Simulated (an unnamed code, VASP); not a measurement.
# One calculation of Rb, two programs

```xyz
6
Lattice="0.0000 0.0000 8.3032 7.6378 4.4097 0.0000 -7.6378 4.4097 0.0000" Properties=species:S:1:pos:R:3 pbc="T T T"
Rb    0.0000    2.9398    2.0758
Rb   -2.5459    7.3495    2.0758
Rb   -5.0919    2.9398    2.0758
Rb   -5.0919    5.8796    6.2274
Rb    0.0000    5.8796    6.2274
Rb   -2.5459    1.4699    6.2274
```

Alike in both runs: functional PBE; k mesh 4 × 6 × 6; occupations gaussian, width 0.1 eV; no spin polarisation.

The unnamed code relaxed the structure, and its values are those at the end. VASP's run is a single point on that final structure, the one shown.

|  | VASP | unnamed code |
| --- | --- | --- |
| version | VASP 6.6.1 | unnamed code |
| potentials or method | VASP PAW PBE potentials, release 64 (Rb_sv) | scalar-relativistic, plane waves, PAW |
| plane-wave cutoff (eV) | 500 | 420 |
| valence electrons in the cell | 54 | 54 |

|  | VASP | unnamed code | unnamed code less VASP |
| --- | --- | --- | --- |
| gap on the k mesh at the Fermi level (eV) | none | none | - |
| pressure (GPa) | -0.1 | -0.1 | 0.00 |

A gap of «none» marks a metal or a gap that the smearing closes.

Cost of the runs:

- unnamed code: 45 s of wall time on 1 thread of an Arm Neoverse V1, started by `dft run input.yaml --threads 1 --pin off --max-ram 2560MiB --backend cpu --events-out ev --progress --plain --runs-dir out`.

Each run was timed once on a host shared with other jobs, which can slow it. The unnamed code's time covers its whole relaxation, of 2 steps. The unnamed code was a development build. These times show the scale of the cost.
